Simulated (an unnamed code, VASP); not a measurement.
## BeS in VASP and in the unnamed code

```
Be S
1.0
     0.00000    2.39803    2.39803
     2.39803    0.00000    2.39803
     2.39803    2.39803    0.00000
Be S
1 1
Direct
  0.00000 0.00000 0.00000
  0.25000 0.25000 0.25000
```

Alike in both runs: functional LDA; k mesh 8 × 8 × 8; occupations gaussian, width 0.02 eV; no spin polarisation.

The unnamed code relaxed the structure, and its values are those at the end. VASP's run is a single point on that final structure, the one shown.

|  | VASP | unnamed code |
| --- | --- | --- |
| version | VASP 6.6.1 | unnamed code |
| potentials or method | VASP PAW LDA potentials, release 64 (Be, S), cutoff 600 eV | scalar-relativistic, plane waves, PAW |
| valence electrons in the cell | 8 | 8 |

VASP gave:

* gap on the k mesh at the Fermi level (eV): 2.83
* least direct gap on the mesh (eV): 5.53
* pressure (GPa): 0.1

Problem. Which values does the unnamed code return?

Solution. gap on the k mesh at the Fermi level (eV): 2.83; least direct gap on the mesh (eV): 5.50; pressure (GPa): 0.0.

LDA's correlation is that of Perdew and Zunger in VASP and of Perdew and Wang (1992) in the unnamed code.

Run times:

|  | VASP | unnamed code |
| --- | --- | --- |
| wall time | not given | 0.65 s |
| run on | 1 core | 4 threads |
| processor | Intel Xeon 6975P-C (Granite Rapids) | AMD EPYC 9R45 (Zen 5) |
| launch command | `mpirun -np 1 vasp_std > vasp.out` | `dft run input.yaml --threads 4 --pin off --max-ram 10240MiB --backend cpu --events-out ev --progress --plain --runs-dir out` |

Each time is that of a single run on a shared host, so it is rough. The unnamed code's time covers its whole relaxation, of 5 steps. The unnamed code was a development build.
